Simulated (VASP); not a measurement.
Write the native input for VASP 6.6.1 that does the following.

- Task: single point
- Functional: PBE
- Potentials or basis: VASP PAW PBE potentials, release 64 (Fe, Pt)
- Cutoff: 520 eV
- k mesh: 8 × 8 × 6
- Occupations: fermi-dirac, width 0.05 eV
- Spin: collinear spin, ferromagnetic start
- Starting moments: [4.5, 0.0] μB
- Dipole correction: no
- Further INCAR settings: ALGO = Normal; EDIFF = 1e-06; NBANDS = 20

The structure of FePt lies in POSCAR:

```
FePt
1.0
    2.6679027671      0.0000000000      0.0000000000
    0.0000000000      2.6679027671      0.0000000000
    0.0000000000      0.0000000000      3.6440603244
Fe Pt
1 1
Direct
    0.0000000000      0.0000000000      0.0000000000
    0.5000000000      0.5000000000      0.5000000000
```

The input as run:

INCAR

```
PREC = Accurate
ENCUT = 520
EDIFF = 1E-6
ISMEAR = -1
SIGMA = 0.05
LREAL = F
LASPH = T
NELM = 150
ALGO = Normal
ISIF = 2
LWAVE = F
LCHARG = T
ISPIN = 2
MAGMOM = 4.5 0
LORBIT = 11
LMAXMIX = 4
GGA = PE
LELF = T
LVHAR = T
NBANDS = 20
```

KPOINTS

```
regular mesh
0
Gamma
  8 8 6
```

Potentials or basis: VASP PAW PBE potentials, release 64 (Fe, Pt).

The run is started by

```sh
$ cat potpaw_PBE.64/Fe/POTCAR potpaw_PBE.64/Pt/POTCAR > POTCAR
$ mpirun -np 1 vasp_std > vasp.out
```

Results of the run:

```json
{"Pressure": "19.2 GPa", "Net moment": "3.24 μB per cell", "Site moments": "Fe +2.85; Pt +0.35 μB", "Valence electrons inside the program's atomic spheres": "Fe 7.12; Pt 9.60"}
```

Caveat: the cell stands under pressure.

Wall time 83 s on 1 thread of Intel(R) Xeon(R) Processor (Emerald Rapids), on a shared host, peak memory 0.18 GiB.
